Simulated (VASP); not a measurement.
A run of VASP 6.6.1 is set up as follows.

The input INCAR:

```
SYSTEM = As2Se
PREC = Accurate
ENCUT = 500
EDIFF = 1E-6
ISMEAR = 0
SIGMA = 0.1
LREAL = .FALSE.
LASPH = .TRUE.
NELM = 120
ALGO = Normal
ISIF = 2
LWAVE = .FALSE.
LCHARG = .FALSE.
GGA = PE
NBANDS = 25
GGA_COMPAT = .FALSE.
```

Contents of KPOINTS:

```
Automatic mesh
0
G
  4 2 4
  0 0 0
```

POSCAR

```
As2Se
1.0
    3.8005930574      0.0000000000      0.0000000000
    0.0000000000      9.8957722942      0.0000000000
    0.0000000000      0.0000000000      4.5729333445
As Se
4 2
Direct
    0.5000000000      0.3117840171      0.8712754614
    0.5000000000      0.6882159829      0.8712754614
    0.0000000000      0.8117840171      0.1287245386
    0.0000000000      0.1882159829      0.1287245386
    0.5000000000      0.5000000000      0.2135941241
    0.0000000000      0.0000000000      0.7864058759
```

Potentials or basis: VASP PAW PBE potentials, release 64 (As, Se).

Launch:

```bash
$ cat potpaw_PBE.64/As/POTCAR potpaw_PBE.64/Se/POTCAR > POTCAR
$ mpirun -np 1 vasp_std > vasp.out
```

**Question.** What does it give for the pressure?

**Answer.** 0.2 GPa.

**Question.** Estimate the band gap on the k mesh.

**Answer.** Zero (filled and empty bands overlap).

**Question.** What does it give for the largest force?

**Answer.** 0.060 eV/Å.

Stress tensor (GPa, compression positive):
```
0.12 0.00 0.00
0.00 0.15 0.00
0.00 0.00 0.21
```

Caveat: the k points lie up to 0.41 Å⁻¹ apart.

Cost: the PBE single point behind this (6 atoms in its input) needed 1.9 min (wall time) on one MPI rank of Intel Xeon 8481C. The host was shared, so the time is rough.
